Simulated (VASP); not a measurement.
Runs of VASP 6.6.1 on BeH2. The structure is that of space group P2_1 (No. 4), or close to it. The cells are those of the table. 

```csv
task,level,cell,cutoff (eV),smearing,gap on the mesh (eV),pressure (GPa),largest force (eV/Å)
relaxation of cell and atoms,PBE,"relaxed from a = 6.563, b = 4.033, c = 6.714 Å, angles 90.0, 118.5, 90.0°, 18 atoms",600,gaussian 0.01 eV,5.76,0.0,-
single point,revPBE,"a = 6.562, b = 4.033, c = 6.714 Å, angles 90.0, 118.5, 90.0°, 18 atoms",600,gaussian 0.01 eV,5.96,1.3,0.02
single point,PBE,"a = 6.562, b = 4.033, c = 6.714 Å, angles 90.0, 118.5, 90.0°, 18 atoms",600,gaussian 0.01 eV,(b),(a),0.01
single point,r2SCAN,"a = 6.563, b = 4.033, c = 6.714 Å, angles 90.0, 118.5, 90.0°, 18 atoms",660,gaussian 0.02 eV,6.22,-0.5,0.06
```

Alike in all rows: potentials or basis VASP PAW PBE potentials, release 64 (Be, H); no spin polarisation; k mesh 4 × 6 × 4.

**Question.** Fill in the values left out.

**Answer.** (a) 0.1; (b) 5.77.

Caveats: the PAW data sets were made with another functional, which shifts forces and pressure a little (at least some runs).

A k mesh can miss the band edges.

Wall time of the runs with 18 atoms in the input: PBE single point, 4.9 min; revPBE single point, 6.8 min; r2SCAN single point, 20 min; PBE cell relaxation, 31 min. They ran on one MPI rank of Intel Xeon 8259CL. Launch command: `mpirun -np 1 vasp_std > vasp.out`. Each time covers all that its run computed. The hosts were shared, so the times are rough.
